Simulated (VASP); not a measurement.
# Ti3C2 (C2/c) in VASP: single point with PBEsol

Aim: the single point of Ti3C2 with PBEsol.

Everything below comes from runs of VASP 6.6.1. Logs are shortened: lines on timing, memory, paths and dates and some standing lists are left out, and cuts for length are marked.

### 1 The cell of the first run

Symmetry: C2/c, No. 15, monoclinic system. Conventional cell: a = 3.042 Å, b = 5.269 Å, c = 14.997 Å, α = 90.00°, β = 92.29°, γ = 90.00°. Within 2.7 Å of Ti (site symmetry 1) lie 3 C at 2.04 to 2.06 Å. Within 3.1 Å of Ti (site symmetry -1) lie 6 C at 2.17 to 2.18 Å and 12 Ti at 2.92 to 3.04 Å. C (site symmetry 1) has 6 Ti at 2.04 to 2.18 Å within 2.7 Å.

### 2 Single point, PBEsol (shear of c along a, cell held: +4.0 %, then relaxed in part)

INCAR

```
SYSTEM = Ti3C2
PREC = Accurate
ENCUT = 520
EDIFF = 1E-6
ISMEAR = 0
SIGMA = 0.1
LREAL = .False.
LASPH = .True.
NELM = 80
ALGO = Normal
ISIF = 2
LWAVE = .False.
LCHARG = .True.
GGA = PS
LELF = .True.
LVHAR = .True.
NBANDS = 55
```

KPOINTS

```
regular mesh
0
Gamma
  12 12 4
  0 0 0
```

POSCAR

```
Ti3C2
1.0
    3.0420899207      0.0000000000      0.0000000000
   -1.5210449603      2.6345271519      0.0000000000
    0.5993859758      0.0000000000     14.9846493960
Ti C
6 4
Direct
    0.3699695349      0.6666209221      0.8435807568
    0.7033486128      0.3333790779      0.3435807568
    0.6300304651      0.3333790779      0.1564192432
    0.2966513872      0.6666209221      0.6564192432
    0.0000000000      0.0000000000      0.0000000000
    0.0000000000      0.0000000000      0.5000000000
    0.6861705853      0.3334748394      0.9142983503
    0.3526957459      0.6665251606      0.4142983503
    0.6473042541      0.3334748394      0.5857016497
    0.3138294147      0.6665251606      0.0857016497
```

Potentials or basis: VASP PAW PBE potentials, release 64 (Ti_sv, C).

The run is started by

```bash
> cat potpaw_PBE.64/Ti_sv/POTCAR potpaw_PBE.64/C/POTCAR > POTCAR
> mpirun -np 1 vasp_std > vasp.out
```

OUTCAR:

```text
SYSTEM = Ti3C2
   PREC = Accurate
   ENCUT = 520
   EDIFF = 1E-6
   ISMEAR = 0
   LREAL = .False.
   LASPH = .True.
   NELM = 80
   ISIF = 2
   GGA = PS

 ion  position               nearest neighbor table
   1  0.370  0.667  0.844-   7 2.04   7 2.05   7 2.06   4 2.82   5 2.92
   2  0.703  0.333  0.344-   8 2.04   8 2.05   8 2.06   3 2.82   6 2.92
   3  0.630  0.333  0.156-  10 2.04  10 2.05  10 2.06   2 2.82   5 2.92
   4  0.297  0.667  0.656-   9 2.04   9 2.05   9 2.06   1 2.82   6 2.92
   5  0.000  0.000  0.000-   7 2.17  10 2.17  10 2.18   7 2.18   7 2.18  10 2.18   1 2.92   3 2.92

   6  0.000  0.000  0.500-   9 2.17   8 2.17   9 2.18   8 2.18   8 2.18   9 2.18   2 2.92   4 2.92

   7  0.686  0.333  0.914-   1 2.04   1 2.05   1 2.06   5 2.17   5 2.18   5 2.18
   8  0.353  0.667  0.414-   2 2.04   2 2.05   2 2.06   6 2.17   6 2.18   6 2.18
   9  0.647  0.333  0.586-   4 2.04   4 2.05   4 2.06   6 2.17   6 2.18   6 2.18
  10  0.314  0.667  0.086-   3 2.04   3 2.05   3 2.06   5 2.17   5 2.18   5 2.18

  LATTYP: Found a base centered monoclinic cell.
 ALAT       =     3.0420899207
 B/A-ratio  =     1.7320508076
 C/A-ratio  =     4.9297136887
 COS(beta)  =    -0.0399680383

  Lattice vectors:

 A1 = (  -1.5210449603,   2.6345271519,   0.0000000000)
 A2 = (  -1.5210449604,  -2.6345271519,   0.0000000000)
 A3 = (   0.5993859758,   0.0000000000,  14.9846493960)

Analysis of symmetry for initial positions (statically):
=====================================================================
 Subroutine PRICEL returns:
 Original cell was already a primitive cell.

 Routine SETGRP: Setting up the symmetry group for a
 base centered monoclinic supercell.

 Subroutine GETGRP returns: Found  4 space group operations
 (whereof  2 operations were pure point group operations)
 out of a pool of  4 trial point group operations.

The static configuration has the point symmetry S_2 .
 The point group associated with its full space group is C_2h.

Analysis of symmetry for dynamics (positions and initial velocities):
=====================================================================
 Subroutine PRICEL returns:
 Original cell was already a primitive cell.

 Routine SETGRP: Setting up the symmetry group for a
 base centered monoclinic supercell.

 Subroutine GETGRP returns: Found  4 space group operations
 (whereof  2 operations were pure point group operations)
 out of a pool of  4 trial point group operations.

The dynamic configuration has the point symmetry S_2 .
[... 113 lines left out ...]
   LASPH  =      T    aspherical Exc in radial PAW
   ENCUT  =  520.0 eV  38.22 Ry    6.18 a.u.   5.66  5.66 27.88*2*pi/ulx,y,z
   NELM   =     80;   NELMIN=  2; NELMDL= -5     # of ELM steps
   EDIFF  = 0.1E-05   stopping-criterion for ELM
   LREAL  =      F    real-space projection
[... 7 lines left out ...]
   TEBEG  =    0.0;   TEEND  =   0.0 temperature during run
   PSTRESS=    0.0 pullay stress
   NELECT =      88.0000    total number of electrons
   NUPDOWN=      -1.0000    fix difference up-down
   EMIN   =  10.00;   EMAX   =-10.00  energy-range for DOS
   EFERMI =   0.00;   METHOD = LEGACY
   ISMEAR =     0;   SIGMA  =   0.10  broadening in eV -4-tet -1-fermi 0-gaus
   EFERMI_NEDOS =   21; number of points for ismear=-14 and -15
   IALGO  =     38    algorithm
   IMIX   =      4    mixing-type and parameters
     AMIX     =   0.40;   BMIX     =  1.00
     AMIX_MAG =   1.60;   BMIX_MAG =  1.00
  volume/ion in A,a.u.               =      12.01        81.04
  Fermi-wavevector in a.u.,A,eV,Ry     =   1.475917  2.789079 29.637995  2.178331
  Thomas-Fermi vector in A             =   2.590508
   LORBIT       =      0    0 simple, 1 ext, 2 COOP (PROOUT), +10 PAW based schemes
   GGA     = PS    functional components
   LHFCALC =     F    Hartree Fock is set to
   AEXX    =    0.0000 exact exchange contribution
   IVDW    =     0    specifies the selected vdW correction
   LEPSILON=     F    determine dielectric tensor
   LRPA    =     F    only Hartree local field effects (RPA)
 non-spin polarized calculation
 Gauss-broadening in eV      SIGMA  =   0.10
  energy-cutoff  :      520.00
  volume of cell :      120.09
 maximum number of plane-waves:      3265
   NGX = 11   NGY = 11   NGZ = 55

 number of electron      87.9999990 magnetization

 Free energy of the ion-electron system (eV)
  ---------------------------------------------------
  ext. energy  EPLUGINS =         0.00000000
  ---------------------------------------------------
  free energy    TOTEN  =       -96.26128527 eV

  energy without entropy =      -96.24794286  energy(sigma->0) =      -96.25461406

 E-fermi :   8.8000     XC(G=0): -12.1903

 val. band max:        8.7854336937   @ k =   0.3333  -0.1667   0.2500
 cond. band min:       8.8027797188   @ k =   0.1667   0.2500   0.2500
 fundamental gap:      0.0173460252
 Fermi energy:         8.8000090457

 k-point     1 :       0.0000    0.0000    0.0000
  band No.  band energies     occupation
      1     -47.8785      2.00000
      2     -47.8691      2.00000
      3     -47.8503      2.00000
      4     -47.8394      2.00000
      5     -47.6547      2.00000
      6     -47.6532      2.00000
[... 1381 lines left out ...]
     54      11.5985      0.00000
     55      11.6363      0.00000

 [... further k-points ...]
[... 5 lines left out ...]
  --------------------------------------------------------------------------------------
  -------------------------------------------------------------------------------------
  Total        0.3207469      0.0506118     -0.3616553      0.0000000      0.0000000      1.0575495
  in kB        4.2790926      0.6752133     -4.8248530      0.0000000      0.0000000     14.1087970
  external PRESSURE =       0.0431510 kB  Pullay stress =       0.0000000 kB

 VOLUME and BASIS-vectors are now :
 -----------------------------------------------------------------------------
  energy-cutoff  :      520.00
  volume of cell :      120.09
      direct lattice vectors                 reciprocal lattice vectors
     3.042089921  0.000000000  0.000000000     0.328721381  0.189787378 -0.013148855
    -1.521044960  2.634527152  0.000000000     0.000000000  0.379574756  0.000000000
     0.599385976  0.000000000 14.984649396     0.000000000  0.000000000  0.066734961

 POSITION                                       TOTAL-FORCE (eV/Angst)
 -----------------------------------------------------------------------------------
      0.61715      1.75623     12.64076        -0.000592      0.000258     -0.023969
      1.83850      0.87830      5.14844        -0.000592     -0.000258     -0.023969
      1.50328      0.87830      2.34389         0.000592     -0.000258      0.023969
      0.28193      1.75623      9.83621         0.000592      0.000258      0.023969
      0.00000      0.00000      0.00000        -0.000000      0.000000      0.000000
      0.29969      0.00000      7.49232        -0.000000      0.000000      0.000000
      2.12818      0.87855     13.70044        -0.000537     -0.000188      0.001810
      0.30744      1.75598      6.20812        -0.000537      0.000188      0.001810
      1.81299      0.87855      8.77653         0.000537     -0.000188     -0.001810
     -0.00775      1.75598      1.28421         0.000537      0.000188     -0.001810
 -----------------------------------------------------------------------------------
    total drift:                                0.000000     -0.000000      0.000000

  FREE ENERGIE OF THE ION-ELECTRON SYSTEM (eV)
  ---------------------------------------------------
  free  energy   TOTEN  =       -96.2612852735 eV

  energy  without entropy=      -96.2479428554  energy(sigma->0) =      -96.25461406
```

stdout:

```text
POSCAR found type information on POSCAR TiC
 POSCAR found :  2 types and      10 ions
 scaLAPACK will be used
 -----------------------------------------------------------------------------
|                                                                             |
|                                                                             |
|     You enforced a specific xc type in the INCAR file but a different       |
|     I HOPE YOU KNOW WHAT YOU ARE DOING!                                     |
|                                                                             |
 -----------------------------------------------------------------------------

 LDA part: xc-table for (Slater+PW92), standard interpolation
 POSCAR, INCAR and KPOINTS ok, starting setup
 FFT: planning ... GRIDC
 FFT: planning ... GRID_SOFT
 FFT: planning ... GRID
 WAVECAR not read
 entering main loop
```

It took 18 min on 1 thread of AMD EPYC 9R14 (Zen 4), shared host; peak memory 0.77 GiB.

What came out:

```
Free energy            : -96.2613 eV
Pressure               : 0.0 GPa
Largest force          : 0.024 eV/Å
Band gap on the k mesh : zero (bands 44 and 45 overlap by 0.64 eV)
```

Forces in eV/Å, atoms in the order of the input:
```
Ti  -0.001  0.000 -0.024
Ti  -0.001  0.000 -0.024
Ti   0.001  0.000  0.024
Ti   0.001  0.000  0.024
Ti   0.000  0.000  0.000
Ti   0.000  0.000  0.000
C   -0.001  0.000  0.002
C   -0.001  0.000  0.002
C    0.001  0.000 -0.002
C    0.001  0.000 -0.002
```

Caveat: the cell differs from its parent crystal (shear of c along a, cell held: +4.0 %, then relaxed in part); the PAW data sets were made with another functional, which shifts forces and pressure a little.
